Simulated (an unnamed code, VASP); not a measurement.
# GaCuSe2 in VASP and in the unnamed code

```
Ga Cu Se
1.0
    -2.83514    2.83514    5.62956
     2.83514   -2.83514    5.62956
     2.83514    2.83514   -5.62956
Ga Cu Se
2 2 4
Direct
  0.25000 0.75000 0.50000
  0.50000 0.50000 0.00000
  0.75000 0.25000 0.50000
  0.00000 0.00000 0.00000
  0.11876 0.12500 0.49376
  0.87500 0.36876 0.99376
  0.37500 0.88124 0.00624
  0.63124 0.62500 0.50624
```

Alike in both runs: functional PBE; k mesh 10 × 10 × 10; occupations gaussian, width 0.01 eV; no spin polarisation.

The unnamed code relaxed the structure, and its values are those at the end. VASP's run is a single point on that final structure, the one shown.

|  | VASP | unnamed code |
| --- | --- | --- |
| version | VASP 6.6.1 | unnamed code |
| potentials or method | VASP PAW PBE potentials, release 64 (Ga_d, Cu, Se) | scalar-relativistic, plane waves, PAW |
| plane-wave cutoff (eV) | 600 | 420 |
| valence electrons in the cell | 72 | 128 |

|  | VASP | unnamed code | unnamed code less VASP |
| --- | --- | --- | --- |
| least direct gap on the mesh (eV) | 0.01 | 0.00 | -0.012 |
| pressure (GPa) | 0.2 | 0.0 | -0.19 |
| rms of the force components (eV/Å) | 0.006 | 0.001 | -0.0051 |

With one functional, cell and mesh, what is left measures potentials, basis and numerics. VASP's potentials hold 72 valence electrons a cell and the unnamed code's 128, so a difference there can come from the potentials and not from the codes.

Run times:

- unnamed code: 9.0 min of wall time on 1 thread of an Intel Xeon Platinum 8259CL (Skylake/Cascade Lake), started by `dft run input.yaml --threads 1 --pin off --max-ram 2560MiB --backend cpu --events-out ev --progress --plain --runs-dir out`.

Each run was timed once on a host shared with other jobs, which can slow it. The unnamed code's time covers its whole relaxation, of 4 steps. The unnamed code was a development build. These times show the scale of the cost.
